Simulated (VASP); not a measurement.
## Na: single point with PBE

The system is Na.

```
Na
1.0
     3.96830    0.00000    0.00000
    -1.98415    3.43665    0.00000
     0.00000    0.00000   12.93607
Na
4
Direct
  0.00000 0.00000 0.00000
  0.33333 0.66667 0.25000
  0.00000 0.00000 0.50000
  0.66667 0.33333 0.75000
```

This cell differs from its parent crystal: equal strain along all axes, cell held: +6.0 %.

* Program: VASP 6.6.1
* Task: single point
* Functional: PBE
* Potentials or basis: VASP PAW PBE potentials, release 64 (Na_pv)
* Cutoff: 520 eV
* k mesh: 18 × 18 × 6
* Occupations: gaussian, width 0.1 eV
* Spin: no spin polarisation
* Dipole correction: no
* Further INCAR settings: ALGO = Normal; EDIFF = 1e-06; NBANDS = 22

```
Pressure               : -1.0 GPa
Band gap on the k mesh : zero (bands 14 and 15 overlap by 3.43 eV)
```

Levels at points of the mesh, in eV from the Fermi level:
| k point | band 10 | band 11 | band 12 | band 13 | band 14 | band 15 | band 16 | band 17 | band 18 | band 19 |
| --- | --- | --- | --- | --- | --- | --- | --- | --- | --- | --- |
| (0.00, 0.00, 0.00) | -25.06 | -25.06 | -25.06 | -2.94 | -2.02 | -2.02 | 0.54 | 0.79 | 4.97 | 4.98 |
| (0.50, 0.00, 0.00) | -25.06 | -25.06 | -25.06 | 0.24 | 0.26 | 0.98 | 1.01 | 1.27 | 1.30 | 3.51 |
| (0.00, 0.00, 0.50) | -25.06 | -25.06 | -25.06 | -2.71 | -2.71 | -0.89 | -0.89 | 2.63 | 2.63 | 7.65 |
| (0.50, 0.00, 0.50) | -25.06 | -25.06 | -25.06 | 0.43 | 0.43 | 0.51 | 0.51 | 2.14 | 2.14 | 2.35 |

Run time: 7.6 min on 1 thread of Intel(R) Xeon(R) Platinum 8259CL CPU @ 2.50GHz (Skylake/Cascade Lake) (shared host), peak memory 0.53 GiB.

Caveat: the cell differs from its parent crystal (equal strain along all axes, cell held: +6.0 %).
